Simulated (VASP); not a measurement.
Input of a VASP 6.6.1 run:

File INCAR:

```
ALGO = Normal
EDIFF = 1E-6
ENCUT = 520
GGA = PE
ISIF = 2
ISMEAR = 0
LASPH = True
LCHARG = False
LREAL = Auto
LWAVE = False
NBANDS = 47
NELM = 100
PREC = Accurate
SIGMA = 0.1
```

Contents of KPOINTS:

```
k-points
0
Gamma
  6 6 6
```

The input POSCAR:

```
Si7N
1.0
    3.6627637913      2.1146976609      6.6293402790
   -3.6627637913      2.1146976609      6.6293402790
    0.0000000000     -4.2293953218      6.6293402790
Si N
14 2
Direct
    0.4393261837      0.4393261837      0.4393261837
    0.5606738163      0.5606738163      0.5606738163
    0.4377651658      0.9421639867      0.4377651658
    0.5622348342      0.0578360133      0.5622348342
    0.5622348342      0.5622348342      0.0578360133
    0.4377651658      0.4377651658      0.9421639867
    0.9616681483      0.9616681483      0.4000022726
    0.4000022726      0.9616681483      0.9616681483
    0.9616681483      0.4000022726      0.9616681483
    0.5999977274      0.0383318517      0.0383318517
    0.0383318517      0.0383318517      0.5999977274
    0.0383318517      0.5999977274      0.0383318517
    0.9421639867      0.4377651658      0.4377651658
    0.0578360133      0.5622348342      0.5622348342
    0.0968568580      0.0968568580      0.0968568580
    0.9031431420      0.9031431420      0.9031431420
```

Potentials or basis: VASP PAW PBE potentials, release 64 (Si, N).

Command:

```console
$ cat potpaw_PBE.64/Si/POTCAR potpaw_PBE.64/N/POTCAR > POTCAR
$ mpirun -np 1 vasp_std > vasp.out
```

Q: What does it give for the pressure?

A: -4.9 GPa.

Q: Predict the band gap on the k mesh.

A: Zero (bands 33 and 34 overlap by 0.72 eV).

Q: What does it give for the largest force?

A: 0.005 eV/Å.

Forces on the atoms (eV/Å):
```
Si   0.000  0.000 -0.001
Si   0.000  0.000  0.001
Si   0.004 -0.002 -0.001
Si  -0.004  0.002  0.001
Si   0.000 -0.005  0.001
Si   0.000  0.005 -0.001
Si   0.000 -0.004 -0.001
Si   0.003  0.002 -0.001
Si  -0.003  0.002 -0.001
Si  -0.003 -0.002  0.001
Si   0.000  0.004  0.001
Si   0.003 -0.002  0.001
Si  -0.004 -0.002 -0.001
Si   0.004  0.002  0.001
N    0.000  0.000  0.005
N    0.000  0.000 -0.005
```

Caveat: the cell stands under tension.

The PBE single point behind this (16 atoms in its input) needed 9.8 min (wall time) on one MPI rank of AMD EPYC 9R45 (Zen 5). The host was shared, so the time is rough.
